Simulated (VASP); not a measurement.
A run of VASP 6.6.1 is set up as follows.

Contents of INCAR:

```
SYSTEM = CuCl
PREC = Accurate ; ENCUT = 600
EDIFF = 1E-6 ; ISMEAR = 0
SIGMA = 0.1 ; LREAL = .FALSE.
LASPH = .TRUE. ; NELM = 120
ALGO = Normal ; ISIF = 2
LWAVE = .FALSE. ; LCHARG = .FALSE.
NELECT = 17.9 ; NBANDS = 16
GGA_COMPAT = .FALSE.
```

The input KPOINTS:

```
Automatic mesh
0
G
  3 3 3
  0 0 0
```

The input POSCAR:

```
CuCl
1.0
    1.9052976451      1.1000241083      3.0543332198
   -1.9052976451      1.1000241083      3.0543332198
    0.0000000000     -2.2000482165      3.0543332198
Cu Cl
1 1
Direct
    0.0113060300      0.0113060300      0.0113060300
    0.7556926400      0.7556926400      0.7556926400
```

Potentials or basis: VASP PAW LDA potentials, release 64 (Cu, Cl).

Command:

```console
$ cat potpaw_LDA.64/Cu/POTCAR potpaw_LDA.64/Cl/POTCAR > POTCAR
$ mpirun -np 1 vasp_std > vasp.out
```

What does it give for the largest force?

0.022 eV/Å.

Forces on the atoms (eV/Å):
```
Cu   0.000  0.000 -0.022
Cl   0.000  0.000  0.022
```

Caveat: the k points lie up to 0.67 Å⁻¹ apart; the cell carries a net charge on a neutralising background, which shifts energy and pressure.

Run time: the LDA single point behind this (2 atoms in its input) took 10 s on one MPI rank of Intel Xeon 8259CL. The host was shared with other jobs, which can slow a run.
